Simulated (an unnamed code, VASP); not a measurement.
# Two plane-wave programs on BeTe

File POSCAR:

```
BeTe
1.0
    0.0000000000      2.8286228811      2.8286228811
    2.8286228811      0.0000000000      2.8286228811
    2.8286228811      2.8286228811      0.0000000000
Be Te
1 1
Direct
    0.0000000000      0.0000000000      0.0000000000
    0.2500000000      0.2500000000      0.2500000000
```

INCAR.step1

```
PREC = Accurate
ENCUT = 520
EDIFF = 1E-5
ISMEAR = 0
SIGMA = 0.01
LREAL = F
LASPH = T
NELM = 100
ALGO = Normal
ISIF = 2
LWAVE = T
LCHARG = F
GGA = PE
NBANDS = 11
```

The input INCAR.step2:

```
PREC = Accurate
ENCUT = 520
EDIFF = 1E-7
ISMEAR = 0
SIGMA = 0.01
LREAL = F
LASPH = T
NELM = 100
ALGO = Normal
ISIF = 2
LWAVE = F
LCHARG = F
GGA = PE
LHFCALC = T
AEXX = 1.0
ALDAC = 0.0
AGGAC = 0.0
PRECFOCK = Normal
ISTART = 1
NBANDS = 11
```

The input KPOINTS:

```
regular mesh
0
Gamma
  6 6 6
```

Input for the unnamed code:

```yaml
crystal:
  lattice:
    - [0.0, 2.8286228811, 2.8286228811]
    - [2.8286228811, 0.0, 2.8286228811]
    - [2.8286228811, 2.8286228811, 0.0]
  atoms:
    - { symbol: Be, position: [0.0, 0.0, 0.0] }
    - { symbol: Te, position: [0.25, 0.25, 0.25] }
kpoints:
  mp_grid: { grid: [6, 6, 6] }
  band_path:
    path:
      - [0.0, 0.0, 0.0]
      - [-0.5, -0.5, 0.0]
      - [-0.375, -0.375, 0.25]
      - [-0.375, 0.0, 0.375]
      - [0.0, 0.0, 0.5]
      - [-0.5, -0.25, 0.25]
      - [0.0, 0.5, 0.5]
    npoints: 1
hamiltonian:
  xc: hf
scf:
  occupations: { method: fixed }
  n_extra_bands: 4
output:
  forces: true
  stress: true
  eigenvalues: true
```

Alike in both runs: task single point; functional HF; k mesh 6 × 6 × 6; no spin polarisation.

|  | VASP | unnamed code |
| --- | --- | --- |
| version | VASP 6.6.1 | unnamed code |
| potentials or method | VASP PAW PBE potentials, release 64 (Be, Te) | plane waves, PAW |
| plane-wave cutoff (eV) | 520 | 420 |
| occupations | gaussian, width 0.01 eV | fixed |
| valence electrons in the cell | 8 | 18 |

|  | VASP | unnamed code | unnamed code less VASP |
| --- | --- | --- | --- |
| gap on the k mesh at the Fermi level (eV) | 8.06 | 7.98 | -0.078 |
| pressure (GPa) | 1.0 | 3.9 | +2.90 |

VASP's potentials were made for PBE, not for HF. VASP's potentials hold 8 valence electrons a cell and the unnamed code's 18, so a difference there can come from the potentials and not from the codes. The unnamed code's warnings: stress exchange threshold loose, stress scf threshold loose.

Neither program's run includes spin-orbit coupling.

Run times:

- unnamed code: 62 s of wall time on 2 threads of an Arm Neoverse V1, started by `dft run input.yaml --threads 2 --pin off --max-ram 4608MiB --backend cpu --events-out ev --progress --plain --runs-dir out`.

Each time is that of a single run on a shared host, so it is rough. A run may also have computed things that aren't shown. The unnamed code was a development build. These times show the scale of the cost.
